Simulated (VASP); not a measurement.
# As3Se (P-31m) in VASP: notebook

Runs on As3Se. Level: PBE. Tasks: single point.

All numbers are computed with VASP 6.6.1; they aren't measurements. Logs are shortened: lines on timing, memory, paths and dates and some standing lists are left out, and cuts for length are marked.

## (1) The cell of the first run

It takes space group P-31m (No. 162, trigonal). The conventional cell has a = 6.523 Å, b = 6.523 Å, c = 5.174 Å, α = 90.00°, β = 90.00°, γ = 120.00°. Within 3.3 Å of As (site symmetry m) lie 3 As at 2.48 to 2.68 Å and 2 Se at 2.84 Å. Within 4.0 Å of Se (site symmetry 32) lie 12 As at 2.84 to 3.94 Å and 3 Se at 3.77 Å.

The cell was generated, and may not be a known phase.

## (2) Single point, PBE

File INCAR:

```
  PREC = Accurate
  ENCUT = 500
  EDIFF = 1E-6
  ISMEAR = 0
  SIGMA = 0.2
  LREAL = F
  LASPH = T
  NELM = 120
  ALGO = Normal
  ISIF = 2
  LWAVE = F
  LCHARG = T
  GGA = PE
  LELF = T
  LVHAR = T
  NBANDS = 31
  GGA_COMPAT = F
```

File KPOINTS:

```
regular mesh
0
Gamma
  3 3 3
```

File POSCAR:

```
As3Se
1.0
    6.5232119412      0.0000000031      0.0000000000
   -3.2616059733      5.6492672537      0.0000000000
    0.0000000000      0.0000000000      5.1744664843
As Se
6 2
Direct
    0.6547362884      0.6547362884      0.1394930643
    0.0000000000      0.6547362884      0.8605069357
    0.6547362884      0.0000000000      0.8605069357
    0.3452637116      0.3452637116      0.8605069357
    0.0000000000      0.3452637116      0.1394930643
    0.3452637116      0.0000000000      0.1394930643
    0.6666666667      0.3333333333      0.5000000000
    0.3333333333      0.6666666667      0.5000000000
```

Potentials or basis: VASP PAW PBE potentials, release 64 (As, Se).

Command:

```bash
cat potpaw_PBE.64/As/POTCAR potpaw_PBE.64/Se/POTCAR > POTCAR
mpirun -np 1 vasp_std > vasp.out
```

OUTCAR:

```text
PREC = Accurate
   ENCUT = 500
   EDIFF = 1E-6
   ISMEAR = 0
   LREAL = F
   LASPH = T
   NELM = 120
   ISIF = 2
   GGA = PE

 ion  position               nearest neighbor table
   1  0.655  0.655  0.139-   4 2.48   3 2.68   2 2.68   7 2.84   8 2.84
   2  0.000  0.655  0.861-   5 2.48   6 2.68   1 2.68   8 2.84   7 2.84
   3  0.655  0.000  0.861-   6 2.48   5 2.68   1 2.68   7 2.84   8 2.84
   4  0.345  0.345  0.861-   1 2.48   6 2.68   5 2.68   8 2.84   7 2.84
   5  0.000  0.345  0.139-   2 2.48   3 2.68   4 2.68   7 2.84   8 2.84
   6  0.345  0.000  0.139-   3 2.48   2 2.68   4 2.68   8 2.84   7 2.84
   7  0.667  0.333  0.500-   3 2.84   5 2.84   6 2.84   2 2.84   1 2.84   4 2.84
   8  0.333  0.667  0.500-   6 2.84   2 2.84   3 2.84   5 2.84   4 2.84   1 2.84

  LATTYP: Found a hexagonal cell.
 ALAT       =     6.5232119412
 C/A-ratio  =     0.7932390563

  Lattice vectors:

 A1 = (   6.5232119412,   0.0000000031,   0.0000000000)
 A2 = (  -3.2616059733,   5.6492672537,   0.0000000000)
 A3 = (   0.0000000000,   0.0000000000,   5.1744664843)

Analysis of symmetry for initial positions (statically):
=====================================================================
 Subroutine PRICEL returns:
 Original cell was already a primitive cell.

 Routine SETGRP: Setting up the symmetry group for a
 hexagonal supercell.

 Subroutine GETGRP returns: Found 12 space group operations
 (whereof 12 operations were pure point group operations)
 out of a pool of 24 trial point group operations.

The static configuration has the point symmetry D_3d.

Analysis of symmetry for dynamics (positions and initial velocities):
=====================================================================
 Subroutine PRICEL returns:
 Original cell was already a primitive cell.

 Routine SETGRP: Setting up the symmetry group for a
 hexagonal supercell.

 Subroutine GETGRP returns: Found 12 space group operations
 (whereof 12 operations were pure point group operations)
 out of a pool of 24 trial point group operations.

The dynamic configuration has the point symmetry D_3d.

 Subroutine INISYM returns: Found 12 space group operations
 (whereof 12 operations are pure point group operations),
 and found     1 'primitive' translations

----------------------------------------------------------------------------------------

                                     Primitive cell

  volume of cell :     190.6862

  direct lattice vectors                    reciprocal lattice vectors
     6.523211941  0.000000003  0.000000000     0.153298714  0.088507054  0.000000000
    -3.261605973  5.649267254  0.000000000    -0.000000000  0.177014107  0.000000000
     0.000000000  0.000000000  5.174466484     0.000000000  0.000000000  0.193256639

  length of vectors
     6.523211941  6.523211941  5.174466484     0.177014107  0.177014107  0.193256639

  position of ions in fractional coordinates (direct lattice)
     0.654736288  0.654736288  0.139493064
     0.000000000  0.654736288  0.860506936
     0.654736288  0.000000000  0.860506936
     0.345263712  0.345263712  0.860506936
     0.000000000  0.345263712  0.139493064
     0.345263712  0.000000000  0.139493064
     0.666666667  0.333333333  0.500000000
     0.333333333  0.666666667  0.500000000

  ion indices of the primitive-cell ions
   primitive index   ion index
                 1           1
                 2           2
                 3           3
                 4           4
                 5           5
                 6           6
                 7           7
                 8           8

----------------------------------------------------------------------------------------

 KPOINTS: regular mesh

Automatic generation of k-mesh.
 Grid dimensions read from file:
 generate k-points for:    3    3    3

 Generating k-lattice:

  Cartesian coordinates                     Fractional coordinates (reciprocal lattice)
     0.051099571  0.029502351  0.000000000     0.333333333  0.000000000  0.000000000
    -0.000000000  0.059004702  0.000000000     0.000000000  0.333333333  0.000000000
     0.000000000  0.000000000  0.064418880     0.000000000  0.000000000  0.333333333

  Length of vectors
     0.059004702  0.059004702  0.064418880

  Shift w.r.t. Gamma in fractional coordinates (k-lattice)
     0.000000000  0.000000000  0.000000000

 Subroutine IBZKPT returns following result:
 ===========================================

 Found      7 irreducible k-points:

 Following reciprocal coordinates:
            Coordinates               Weight
  0.000000  0.000000  0.000000      1.000000
  0.333333 -0.000000  0.000000      6.000000
  0.333333  0.333333  0.000000      2.000000
  0.000000  0.000000  0.333333      2.000000
  0.333333 -0.000000  0.333333     12.000000
  0.333333  0.333333  0.333333      2.000000
 -0.333333 -0.333333  0.333333      2.000000
   k-points           NKPTS =      7   k-points in BZ     NKDIM =      7   number of bands    NBANDS=     31
   number of dos      NEDOS =    301   number of ions     NIONS =      8
   total plane-waves  NPLWV =  92160
   dimension x,y,z NGX =    48 NGY =   48 NGZ =   40
   dimension x,y,z NGXF=    96 NGYF=   96 NGZF=   80
   ions per type =               6   2
   NGX,Y,Z   is equivalent  to a cutoff of  12.23, 12.23, 12.85 a.u.
   NGXF,Y,Z  is equivalent  to a cutoff of  24.47, 24.47, 25.70 a.u.
 SYSTEM =  unknown system
   PREC   = accura    normal or accurate (medium, high low for compatibility)
   ISTART =      0    job   : 0-new  1-cont  2-samecut
   ICHARG =      2    charge: 1-file 2-atom 10-const
   ISPIN  =      1    spin polarized calculation?
   LNONCOLLINEAR =      F non collinear calculations
   LSORBIT =      F    spin-orbit coupling
   LASPH  =      T    aspherical Exc in radial PAW
   ENCUT  =  500.0 eV  36.75 Ry    6.06 a.u.  11.89 11.89  9.43*2*pi/ulx,y,z
   NELM   =    120;   NELMIN=  2; NELMDL= -5     # of ELM steps
   EDIFF  = 0.1E-05   stopping-criterion for ELM
   LREAL  =      F    real-space projection
[... 7 lines left out ...]
   TEBEG  =    0.0;   TEEND  =   0.0 temperature during run
   PSTRESS=    0.0 pullay stress
   NELECT =      42.0000    total number of electrons
   NUPDOWN=      -1.0000    fix difference up-down
   EMIN   =  10.00;   EMAX   =-10.00  energy-range for DOS
   EFERMI =   0.00;   METHOD = LEGACY
   ISMEAR =     0;   SIGMA  =   0.20  broadening in eV -4-tet -1-fermi 0-gaus
   EFERMI_NEDOS =   21; number of points for ismear=-14 and -15
   IALGO  =     38    algorithm
   IMIX   =      4    mixing-type and parameters
     AMIX     =   0.40;   BMIX     =  1.00
     AMIX_MAG =   1.60;   BMIX_MAG =  1.00
  volume/ion in A,a.u.               =      23.84       160.85
  Fermi-wavevector in a.u.,A,eV,Ry     =   0.988670  1.868316 13.299275  0.977469
  Thomas-Fermi vector in A             =   2.120214
   LORBIT       =      0    0 simple, 1 ext, 2 COOP (PROOUT), +10 PAW based schemes
   GGA     = PE    functional components
   LHFCALC =     F    Hartree Fock is set to
   AEXX    =    0.0000 exact exchange contribution
   IVDW    =     0    specifies the selected vdW correction
   LEPSILON=     F    determine dielectric tensor
   LRPA    =     F    only Hartree local field effects (RPA)
 non-spin polarized calculation
 Gauss-broadening in eV      SIGMA  =   0.20
  energy-cutoff  :      500.00
  volume of cell :      190.69
 maximum number of plane-waves:      4849
   NGX = 23   NGY = 23   NGZ = 19

 number of electron      41.9999998 magnetization

 Free energy of the ion-electron system (eV)
  ---------------------------------------------------
  ext. energy  EPLUGINS =         0.00000000
  ---------------------------------------------------
  free energy    TOTEN  =       -34.32056617 eV

  energy without entropy =      -34.28408551  energy(sigma->0) =      -34.30232584

 E-fermi :   4.1543     XC(G=0):  -9.4157

 val. band max:        3.9965270462   @ k =   0.0000   0.0000   0.3333
 cond. band min:       4.3136549870   @ k =   0.3333   0.3333   0.0000
 fundamental gap:      0.3171279408
 Fermi energy:         4.1543401946

 k-point     1 :       0.0000    0.0000    0.0000
  band No.  band energies     occupation
      1     -10.7637      2.00000
      2      -8.7953      2.00000
      3      -7.6425      2.00000
      4      -7.1181      2.00000
      5      -7.1181      2.00000
      6      -6.1900      2.00000
[... 23 lines left out ...]
     30      10.0140      0.00000
     31      10.0164      0.00000

 k-point     2 :       0.3333   -0.0000    0.0000
  band No.  band energies     occupation
      1     -10.4367      2.00000
      2      -9.3856      2.00000
      3      -7.7365      2.00000
      4      -7.5916      2.00000
      5      -7.2966      2.00000
      6      -5.5547      2.00000
[... 23 lines left out ...]
     30       8.0576      0.00000
     31       8.7475      0.00000

 k-point     3 :       0.3333    0.3333    0.0000
  band No.  band energies     occupation
      1      -9.9433      2.00000
      2      -9.9433      2.00000
      3      -8.2100      2.00000
      4      -7.3143      2.00000
      5      -7.3143      2.00000
      6      -5.0420      2.00000
[... 23 lines left out ...]
     30       8.2729      0.00000
     31       8.7335      0.00000

 k-point     4 :       0.0000    0.0000    0.3333
  band No.  band energies     occupation
      1     -10.2701      2.00000
      2      -8.8956      2.00000
      3      -8.7238      2.00000
      4      -6.9787      2.00000
      5      -6.9787      2.00000
      6      -6.1719      2.00000
[... 23 lines left out ...]
     30       8.0402      0.00000
     31       8.1930      0.00000

 k-point     5 :       0.3333   -0.0000    0.3333
  band No.  band energies     occupation
      1      -9.9691      2.00000
      2      -9.1106      2.00000
      3      -8.6325      2.00000
      4      -7.8373      2.00000
      5      -7.4232      2.00000
      6      -5.8503      2.00000
[... 23 lines left out ...]
     30       7.9859      0.00000
     31       8.3209      0.00000

 k-point     6 :       0.3333    0.3333    0.3333
  band No.  band energies     occupation
      1      -9.5725      2.00000
      2      -9.5725      2.00000
      3      -8.0642      2.00000
      4      -8.0642      2.00000
      5      -8.0640      2.00000
      6      -5.3112      2.00000
[... 23 lines left out ...]
     30       9.1214      0.00000
     31       9.5179      0.00000

 k-point     7 :      -0.3333   -0.3333    0.3333
  band No.  band energies     occupation
      1      -9.5152      2.00000
      2      -9.5152      2.00000
      3      -8.2414      2.00000
      4      -8.2414      2.00000
      5      -8.0762      2.00000
      6      -5.2179      2.00000
[... 23 lines left out ...]
     30       7.6934      0.00000
     31       7.8799      0.00000

------------------------ aborting loop because EDIFF is reached ----------------------------------------

  FORCE on cell =-STRESS in cart. coord.  units (eV):
  Direction    XX          YY          ZZ          XY          YZ          ZX
  --------------------------------------------------------------------------------------
  -------------------------------------------------------------------------------------
  Total        0.0880075      0.0880075      0.0123403     -0.0000000      0.0000000      0.0000000
  in kB        0.7394536      0.7394536      0.1036849     -0.0000000      0.0000000      0.0000000
  external PRESSURE =       0.5275307 kB  Pullay stress =       0.0000000 kB

 VOLUME and BASIS-vectors are now :
 -----------------------------------------------------------------------------
  energy-cutoff  :      500.00
  volume of cell :      190.69
      direct lattice vectors                 reciprocal lattice vectors
     6.523211941  0.000000003  0.000000000     0.153298714  0.088507054  0.000000000
    -3.261605973  5.649267254  0.000000000    -0.000000000  0.177014107  0.000000000
     0.000000000  0.000000000  5.174466484     0.000000000  0.000000000  0.193256639

 POSITION                                       TOTAL-FORCE (eV/Angst)
 -----------------------------------------------------------------------------------
      2.13549      3.69878      0.72180         0.005417      0.009382      0.024883
     -2.13549      3.69878      4.45266        -0.005417      0.009382     -0.024883
      4.27098      0.00000      4.45266         0.010833      0.000000     -0.024883
      1.12611      1.95049      4.45266        -0.005417     -0.009382     -0.024883
     -1.12611      1.95049      0.72180         0.005417     -0.009382      0.024883
      2.25223      0.00000      0.72180        -0.010833     -0.000000      0.024883
      3.26161      1.88309      2.58723        -0.000000      0.000000     -0.000000
     -0.00000      3.76618      2.58723        -0.000000      0.000000     -0.000000
 -----------------------------------------------------------------------------------
    total drift:                               -0.000000      0.000000     -0.000000

  FREE ENERGIE OF THE ION-ELECTRON SYSTEM (eV)
  ---------------------------------------------------
  free  energy   TOTEN  =       -34.3205661673 eV

  energy  without entropy=      -34.2840855111  energy(sigma->0) =      -34.30232584
```

It took 2 min on 1 thread of Intel Xeon 8481C, shared host; peak memory 0.29 GiB.

What came out:

```yaml
Free_energy: -34.3206 eV
Pressure: 0.1 GPa
Largest_force: 0.027 eV/Å
Band_gap_on_the_k_mesh: zero (bands 21 and 22 overlap by 1.34 eV)
```

Forces in eV/Å, atoms in the order of the input:
```
As   0.005  0.009  0.025
As  -0.005  0.009 -0.025
As   0.011  0.000 -0.025
As  -0.005 -0.009 -0.025
As   0.005 -0.009  0.025
As  -0.011  0.000  0.025
Se   0.000  0.000  0.000
Se   0.000  0.000  0.000
```

Caveat: the k points lie up to 0.40 Å⁻¹ apart, too coarse for converged energies and pressures of a metal.

[end of part 1 of 2]

The gap in the log of VASP goes by the Fermi energy; the results here count the filled bands.